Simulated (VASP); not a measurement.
# HfSi2 in VASP: settings compared

The runs below take HfSi2 through single point, with PBE, r2SCAN.

All numbers are computed with VASP 6.6.1; they aren't measurements. Logs are shortened: lines on timing, memory, paths and dates and some standing lists are left out, and cuts for length are marked.

**1. The cell of the first run**

The cell holds layers a few Å apart, 12 atoms: a = 3.660 Å, b = 3.683 Å, c = 18.008 Å, α = 90.00°, β = 90.00°, γ = 90.00°.

**2. Single point, PBE**

Input file INCAR:

```
SYSTEM = HfSi2
PREC     = Accurate       ! precision mode
ENCUT    = 520            ! plane-wave cutoff, eV
EDIFF    = 1E-6           ! SCF threshold, eV
ISMEAR   = 0              ! smearing method
SIGMA    = 0.1            ! smearing width, eV
LREAL    = .False.        ! projectors in reciprocal space
LASPH    = .True.         ! aspherical terms in the spheres
NELM     = 80             ! most SCF steps
ALGO     = Normal         ! electronic algorithm
ISIF     = 2              ! what is computed and relaxed
LWAVE    = .False.        ! write WAVECAR
LCHARG   = .False.        ! write CHGCAR
LDIPOL   = .True.       
IDIPOL   = 3            
DIPOL    = 0.5 0.5 0.500
GGA      = PE             ! functional
NBANDS   = 48             ! bands
```

Input file KPOINTS:

```
Automatic mesh
0
Gamma
  10 10 1
  0 0 0
```

Input file POSCAR:

```
HfSi2
1.0
    3.6597919922      0.0000000000      0.0000000000
    0.0000000000      3.6825349252      0.0000000000
    0.0000000000      0.0000000000     18.0079004132
Si Hf
8 4
Direct
    0.7500000000      0.0000000000      0.1388279557
    0.2500000000      0.0000000000      0.2971938770
    0.7500000000      0.5000000000      0.2976506154
    0.2500000000      0.5000000000      0.4560165367
    0.7500000000      0.5000000000      0.5439834633
    0.2500000000      0.5000000000      0.7023493846
    0.7500000000      0.0000000000      0.7028061230
    0.2500000000      0.0000000000      0.8611720443
    0.2500000000      0.5000000000      0.1803021316
    0.7500000000      0.0000000000      0.4145423608
    0.2500000000      0.0000000000      0.5854576392
    0.7500000000      0.5000000000      0.8196978684
```

Potentials or basis: VASP PAW PBE potentials, release 64 (Si, Hf_pv).

On the command line:

```sh
$ cat potpaw_PBE.64/Si/POTCAR potpaw_PBE.64/Hf_pv/POTCAR > POTCAR
$ mpirun -np 1 vasp_std > vasp.out
```

OUTCAR:

```text
SYSTEM = HfSi2
   PREC = Accurate
   ENCUT = 520
   EDIFF = 1E-6
   ISMEAR = 0
   LREAL = .False.
   LASPH = .True.
   NELM = 80
   ISIF = 2
   GGA = PE

 ion  position               nearest neighbor table
   1  0.750  0.000  0.139-   9 2.70   9 2.70   9 2.70   9 2.70
   2  0.250  0.000  0.297-   3 2.60   3 2.60   3 2.60   3 2.60  10 2.80  10 2.80   9 2.80   9 2.80

   3  0.750  0.500  0.298-   2 2.60   2 2.60   2 2.60   2 2.60   9 2.80   9 2.80  10 2.80  10 2.80

   4  0.250  0.500  0.456-   5 2.42   5 2.42  10 2.70  10 2.70  10 2.70  10 2.70  11 2.97  11 2.97

   5  0.750  0.500  0.544-   4 2.42   4 2.42  11 2.70  11 2.70  11 2.70  11 2.70  10 2.97  10 2.97

   6  0.250  0.500  0.702-   7 2.60   7 2.60   7 2.60   7 2.60  12 2.80  12 2.80  11 2.80  11 2.80

   7  0.750  0.000  0.703-   6 2.60   6 2.60   6 2.60   6 2.60  11 2.80  11 2.80  12 2.80  12 2.80

   8  0.250  0.000  0.861-  12 2.70  12 2.70  12 2.70  12 2.70
   9  0.250  0.500  0.180-   1 2.70   1 2.70   1 2.70   1 2.70   3 2.80   3 2.80   2 2.80   2 2.80

  10  0.750  0.000  0.415-   4 2.70   4 2.70   4 2.70   4 2.70   2 2.80   2 2.80   3 2.80   3 2.80
                             5 2.97   5 2.97  11 3.58  11 3.58
  11  0.250  0.000  0.585-   5 2.70   5 2.70   5 2.70   5 2.70   7 2.80   7 2.80   6 2.80   6 2.80
                             4 2.97   4 2.97  10 3.58  10 3.58
  12  0.750  0.500  0.820-   8 2.70   8 2.70   8 2.70   8 2.70   6 2.80   6 2.80   7 2.80   7 2.80

  LATTYP: Found a simple orthorhombic cell.
 ALAT       =     3.6597919922
 B/A-ratio  =     1.0062142693
 C/A-ratio  =     4.9204710135

  Lattice vectors:

 A1 = (   3.6597919922,   0.0000000000,   0.0000000000)
 A2 = (   0.0000000000,   3.6825349252,   0.0000000000)
 A3 = (   0.0000000000,   0.0000000000,  18.0079004132)

Analysis of symmetry for initial positions (statically):
=====================================================================
 Subroutine PRICEL returns:
 Original cell was already a primitive cell.

 Routine SETGRP: Setting up the symmetry group for a
 simple orthorhombic supercell.

 Subroutine GETGRP returns: Found  8 space group operations
 (whereof  4 operations were pure point group operations)
 out of a pool of  8 trial point group operations.

The static configuration has the point symmetry C_2h.
 The point group associated with its full space group is D_2h.

Analysis of symmetry for dynamics (positions and initial velocities):
=====================================================================
 Subroutine PRICEL returns:
[... 151 lines left out ...]
  volume/ion in A,a.u.               =      20.22       136.48
  Fermi-wavevector in a.u.,A,eV,Ry     =   1.091851  2.063300 16.220043  1.192140
  Thomas-Fermi vector in A             =   2.228105
   LORBIT       =      0    0 simple, 1 ext, 2 COOP (PROOUT), +10 PAW based schemes
   GGA     = PE    functional components
   LHFCALC =     F    Hartree Fock is set to
   AEXX    =    0.0000 exact exchange contribution
   IVDW    =     0    specifies the selected vdW correction
   LEPSILON=     F    determine dielectric tensor
   LRPA    =     F    only Hartree local field effects (RPA)
 non-spin polarized calculation
 Gauss-broadening in eV      SIGMA  =   0.10
  energy-cutoff  :      520.00
  volume of cell :      242.70
 maximum number of plane-waves:      6588
 NGX is ok and might be reduce to    28

 dipolmoment           0.000000      0.000000     -0.000000 electrons x Angstroem

 number of electron      71.9999993 magnetization

 dipolmoment           0.000000      0.000000      0.000000 electrons x Angstroem

 Free energy of the ion-electron system (eV)
  ---------------------------------------------------
  ext. energy  EPLUGINS =         0.00000000
  ---------------------------------------------------
  free energy    TOTEN  =       -86.95168035 eV

  energy without entropy =      -86.92949464  energy(sigma->0) =      -86.94058750

 E-fermi :   5.7552     XC(G=0):  -9.9910

 val. band max:        5.6985025172   @ k =   0.3000   0.3000   0.0000
 cond. band min:       5.7705909060   @ k =   0.3000   0.0000   0.0000
 fundamental gap:      0.0720883888
 Fermi energy:         5.7552175158

 k-point     1 :       0.0000    0.0000    0.0000
  band No.  band energies     occupation
      1     -24.9142      2.00000
      2     -24.8282      2.00000
      3     -24.8121      2.00000
      4     -24.8078      2.00000
      5     -24.7887      2.00000
      6     -24.7609      2.00000
[... 1213 lines left out ...]
     47       9.4551      0.00000
     48       9.4551      0.00000

 [... further k-points ...]

------------------------ aborting loop because EDIFF is reached ----------------------------------------

 vacuum level on the upper side and lower side of the slab       (xc-potential included)        -2.418        -2.418

  FORCE on cell =-STRESS in cart. coord.  units (eV):
  Direction    XX          YY          ZZ          XY          YZ          ZX
  --------------------------------------------------------------------------------------
  -------------------------------------------------------------------------------------
  Total       -3.3612180     -3.2855545     -1.6593526      0.0000000      0.0000000      0.0000000
  in kB      -22.1891621    -21.6896675    -10.9542566      0.0000000      0.0000000      0.0000000
  external PRESSURE =     -18.2776954 kB  Pullay stress =       0.0000000 kB

 VOLUME and BASIS-vectors are now :
 -----------------------------------------------------------------------------
  energy-cutoff  :      520.00
  volume of cell :      242.70
      direct lattice vectors                 reciprocal lattice vectors
     3.659791992  0.000000000  0.000000000     0.273239573  0.000000000  0.000000000
     0.000000000  3.682534925  0.000000000     0.000000000  0.271552075  0.000000000
     0.000000000  0.000000000 18.007900413     0.000000000  0.000000000  0.055531182

 POSITION                                       TOTAL-FORCE (eV/Angst)
 -----------------------------------------------------------------------------------
      2.74484      0.00000      2.50000         0.000000      0.000000      0.517169
      0.91495      0.00000      5.35184         0.000000      0.000000     -0.151625
      2.74484      1.84127      5.36006        -0.000000      0.000000     -0.141944
      0.91495      1.84127      8.21190        -0.000000      0.000000     -0.067327
      2.74484      1.84127      9.79600         0.000000      0.000000      0.067327
      0.91495      1.84127     12.64784         0.000000     -0.000000      0.141944
      2.74484      0.00000     12.65606         0.000000      0.000000      0.151625
      0.91495      0.00000     15.50790        -0.000000      0.000000     -0.517169
      0.91495      1.84127      3.24686         0.000000      0.000000     -0.346977
      2.74484      0.00000      7.46504         0.000000     -0.000000      0.218023
      0.91495      0.00000     10.54286        -0.000000     -0.000000     -0.218023
      2.74484      1.84127     14.76104         0.000000      0.000000      0.346977
 -----------------------------------------------------------------------------------
    total drift:                                0.000000      0.000000      0.000000

  FREE ENERGIE OF THE ION-ELECTRON SYSTEM (eV)
  ---------------------------------------------------
  free  energy   TOTEN  =       -86.9516803542 eV

  energy  without entropy=      -86.9294946417  energy(sigma->0) =      -86.94058750

 vacuum level on the upper side and lower side of the slab         7.584         7.584
```

stdout:

```text
POSCAR found type information on POSCAR SiHf
 POSCAR found :  2 types and      12 ions
 scaLAPACK will be used
 LDA part: xc-table for (Slater+PW92), standard interpolation
 POSCAR, INCAR and KPOINTS ok, starting setup
 FFT: planning ... GRIDC
[... 30 lines left out ...]
|     of the dipole correction is larger 1E-1, which could mean that your     |
|     workfunction is not accurate as there is no field free region in        |
|     your cell. Please consider either increasing the size of your cell      |
|     along the dipole correction (vacuum dimension) or perhaps               |
|     increasing the precision of your calculation.                           |
|                                                                             |
 -----------------------------------------------------------------------------
```

It took 6.9 min on 1 thread of AMD EPYC 9R45 (Zen 5), shared host; peak memory 0.49 GiB.

What came out:

* Free energy: -86.9517 eV
* Largest force: 0.517 eV/Å
* Band gap on the k mesh: zero (bands 36 and 37 overlap by 0.89 eV)

Forces in eV/Å, atoms in the order of the input:
```
Si   0.000  0.000  0.517
Si   0.000  0.000 -0.152
Si   0.000  0.000 -0.142
Si   0.000  0.000 -0.067
Si   0.000  0.000  0.067
Si   0.000  0.000  0.142
Si   0.000  0.000  0.152
Si   0.000  0.000 -0.517
Hf   0.000  0.000 -0.347
Hf   0.000  0.000  0.218
Hf   0.000  0.000 -0.218
Hf   0.000  0.000  0.347
```

Levels at points of the mesh, in eV from the Fermi level:
| k point | band 33 | band 34 | band 35 | band 36 | band 37 | band 38 | band 39 | band 40 |
| --- | --- | --- | --- | --- | --- | --- | --- | --- |
| (0.00, 0.00, 0.00) | -1.18 | 0.59 | 0.72 | 0.73 | 0.78 | 0.81 | 0.83 | 1.43 |
| (0.50, 0.00, 0.00) | -0.44 | -0.44 | 0.03 | 0.03 | 0.20 | 0.20 | 0.43 | 0.43 |
| (0.00, 0.50, 0.00) | -0.75 | -0.36 | -0.36 | 0.07 | 0.15 | 0.24 | 0.49 | 0.99 |
| (0.50, 0.50, 0.00) | -2.01 | -2.01 | -2.00 | -2.00 | -0.11 | -0.11 | 1.51 | 1.51 |

Caveat: spin-orbit coupling is left out, which moves the levels of the heavy elements.

**3. Single point, PBE**

This run uses another cell than the first one.

Input file INCAR:

```
  PREC = Accurate
  ENCUT = 520
  EDIFF = 1E-7
  ISMEAR = 0
  SIGMA = 0.1
  LREAL = False
  LASPH = True
  NELM = 80
  ALGO = Normal
  ISIF = 2
  LWAVE = False
  LCHARG = False
  LDIPOL = True
  IDIPOL = 3
  DIPOL = 0.5 0.5 0.500
  GGA = PE
  NBANDS = 48
```

Input file KPOINTS:

```
Automatic mesh
0
Gamma
  10 10 1
```

Input file POSCAR:

```
HfSi2
1.0
    3.6597919922      0.0000000000      0.0000000000
    0.0000000000      3.6825349252      0.0000000000
    0.0000000000      0.0000000000     28.0079004132
Si Hf
8 4
Direct
    0.7500000000      0.0000000000      0.2677815862
    0.2500000000      0.0000000000      0.3696042041
    0.7500000000      0.5000000000      0.3698978676
    0.2500000000      0.5000000000      0.4717204855
    0.7500000000      0.5000000000      0.5282795145
    0.2500000000      0.5000000000      0.6301021324
    0.7500000000      0.0000000000      0.6303957959
    0.2500000000      0.0000000000      0.7322184138
    0.2500000000      0.5000000000      0.2944477347
    0.7500000000      0.0000000000      0.4450543370
    0.2500000000      0.0000000000      0.5549456630
    0.7500000000      0.5000000000      0.7055522653
```

Potentials or basis: VASP PAW PBE potentials, release 64 (Si, Hf_pv).

On the command line:

```sh
$ cat potpaw_PBE.64/Si/POTCAR potpaw_PBE.64/Hf_pv/POTCAR > POTCAR
$ mpirun -np 1 vasp_std > vasp.out
```

Wall time 14 min (1 thread of AMD EPYC 9R45 (Zen 5), shared host); peak memory 0.72 GiB.

Results (log left out):

- Free energy: -86.9335 eV
- Largest force: 0.541 eV/Å
- Band gap on the k mesh: zero (bands 36 and 37 overlap by 0.91 eV)

Forces in eV/Å, atoms in the order of the input:
```
Si   0.000  0.000  0.541
Si   0.000  0.000 -0.157
Si   0.000  0.000 -0.148
Si   0.000  0.000 -0.075
Si   0.000  0.000  0.075
Si   0.000  0.000  0.148
Si   0.000  0.000  0.157
Si   0.000  0.000 -0.541
Hf   0.000  0.000 -0.330
Hf   0.000  0.000  0.212
Hf   0.000  0.000 -0.212
Hf   0.000  0.000  0.330
```

Levels at points of the mesh, in eV from the Fermi level:
| k point | band 33 | band 34 | band 35 | band 36 | band 37 | band 38 | band 39 | band 40 |
| --- | --- | --- | --- | --- | --- | --- | --- | --- |
| (0.00, 0.00, 0.00) | -1.21 | 0.57 | 0.70 | 0.73 | 0.78 | 0.78 | 0.82 | 1.41 |
| (0.50, 0.00, 0.00) | -0.46 | -0.46 | 0.01 | 0.01 | 0.19 | 0.19 | 0.43 | 0.43 |
| (0.00, 0.50, 0.00) | -0.76 | -0.38 | -0.37 | 0.05 | 0.13 | 0.33 | 0.36 | 0.96 |
| (0.50, 0.50, 0.00) | -2.03 | -2.03 | -2.01 | -2.01 | -0.12 | -0.12 | 1.50 | 1.50 |

Caveat: spin-orbit coupling is left out, which moves the levels of the heavy elements.

[end of part 1 of 2]

The gap in the log of VASP goes by the Fermi energy; the results here count the filled bands.